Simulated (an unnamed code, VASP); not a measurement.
**SiSn3O8: VASP beside the unnamed code**

The input INCAR:

```
PREC = Accurate
ENCUT = 600
EDIFF = 1E-6
ISMEAR = -1
SIGMA = 0.02
LREAL = F
LASPH = T
NELM = 120
ALGO = Normal
ISIF = 2
LWAVE = F
LCHARG = F
GGA = PE
NBANDS = 59
GGA_COMPAT = F
```

KPOINTS

```
Automatic mesh
0
Gamma
  6 6 4
```

Contents of POSCAR:

```
SiSn3O8
1.0
    3.2571295997     -3.2646450893      0.0000000000
    3.2571295997      3.2646450893      0.0000000000
    0.0000000000      0.0000000000      6.1545524881
Sn O Si
3 8 1
Direct
    0.5000000000      0.5000000000      0.0000000000
    0.0000000000      0.0000000000      0.7390411470
    0.0000000000      0.0000000000      0.2609588530
    0.1923249028      0.1923249028      0.0000000000
    0.8076750972      0.8076750972      0.0000000000
    0.6836606102      0.3163393898      0.7223396000
    0.3163393898      0.6836606102      0.7223396000
    0.2185138673      0.2185138673      0.5000000000
    0.7814861327      0.7814861327      0.5000000000
    0.6836606102      0.3163393898      0.2776604000
    0.3163393898      0.6836606102      0.2776604000
    0.5000000000      0.5000000000      0.5000000000
```

Input for the unnamed code:

```yaml
crystal:
  lattice:
    - [3.2571295997, -3.2646450893, 0.0]
    - [3.2571295997, 3.2646450893, 0.0]
    - [0.0, 0.0, 6.1545524881]
  atoms:
    - { symbol: Sn, position: [0.5, 0.5, 0.0] }
    - { symbol: Sn, position: [0.0, 0.0, 0.739041147] }
    - { symbol: O, position: [0.1923249028, 0.1923249028, 0.0] }
    - { symbol: O, position: [0.8076750972, 0.8076750972, 0.0] }
    - { symbol: O, position: [0.6836606102, 0.3163393898, 0.7223396] }
    - { symbol: O, position: [0.3163393898, 0.6836606102, 0.7223396] }
    - { symbol: Si, position: [0.5, 0.5, 0.5] }
    - { symbol: Sn, position: [0.0, 0.0, 0.260958853] }
    - { symbol: O, position: [0.2185138673, 0.2185138673, 0.5] }
    - { symbol: O, position: [0.7814861327, 0.7814861327, 0.5] }
    - { symbol: O, position: [0.6836606102, 0.3163393898, 0.2776604] }
    - { symbol: O, position: [0.3163393898, 0.6836606102, 0.2776604] }
kpoints:
  mp_grid: { grid: [6, 6, 4] }
  band_path:
    path:
      - [[0.0, 0.0, 0.0], [-0.5, 0.5, 7.147730425156e-35], [-0.4988502825456, 0.5011497174544, 7.098311743241e-35]]
      - [[0.4988502825456, 0.4988502825456, -2.144224508485e-34], [0.0, 0.0, 0.0], [-3.772396549094e-51, -7.705619021684e-51, 0.5], [0.4988502825456, 0.4988502825456, 0.5]]
      - [[-0.4988502825456, 0.5011497174544, 0.5], [-0.5, 0.5, 0.5], [-0.5, 0.5, 7.147730425156e-35]]
      - [[0.0, 0.0, 0.0], [1.56793447165e-17, 0.5, -7.171966670804e-35], [1.56793447165e-17, 0.5, 0.5], [-3.772396549094e-51, -7.705619021684e-51, 0.5], [-0.5, 0.5, 0.5]]
    npoints: 10
hamiltonian:
  xc: pbe
scf:
  occupations: { method: fermi_dirac, width: 0.02 }
  n_extra_bands: 7
output:
  forces: true
  stress: true
  eigenvalues: true
  write_density: true
  write_potential: true
  elf: true
  volumetric_format: npy
```

Alike in both runs: task single point; functional PBE; k mesh 6 × 6 × 4; occupations fermi-dirac, width 0.02 eV; no spin polarisation.

|  | VASP | unnamed code |
| --- | --- | --- |
| version | VASP 6.6.1 | unnamed code |
| potentials or method | VASP PAW PBE potentials, release 64 (Sn_d, O, Si) | plane waves, PAW |
| plane-wave cutoff (eV) | 600 | 420 |
| valence electrons in the cell | 94 | 94 |

|  | VASP | unnamed code | unnamed code less VASP |
| --- | --- | --- | --- |
| gap on the k mesh at the Fermi level (eV) | 1.42 | 1.43 | +0.010 |
| pressure (GPa) | 8.5 | 8.2 | -0.37 |
| rms of the force components (eV/Å) | 0.060 | 0.043 | -0.0164 |

With one functional, cell and mesh, what is left measures potentials, basis and numerics.

How long it took:

|  | VASP | unnamed code |
| --- | --- | --- |
| wall time | not given | 8.1 s |
| run on | 1 core | 2 threads |
| processor | virtual AMD Turin | AMD EPYC 7R13 (Zen 3) |
| GPUs | none | 1 NVIDIA H100 GPU |
| launch command | `mpirun -np 1 vasp_std > vasp.out` | not recorded |

Each time is that of a single run on a shared host, so it is rough. A time includes anything else that the run computed. The unnamed code was a development build. These times show the scale of the cost.
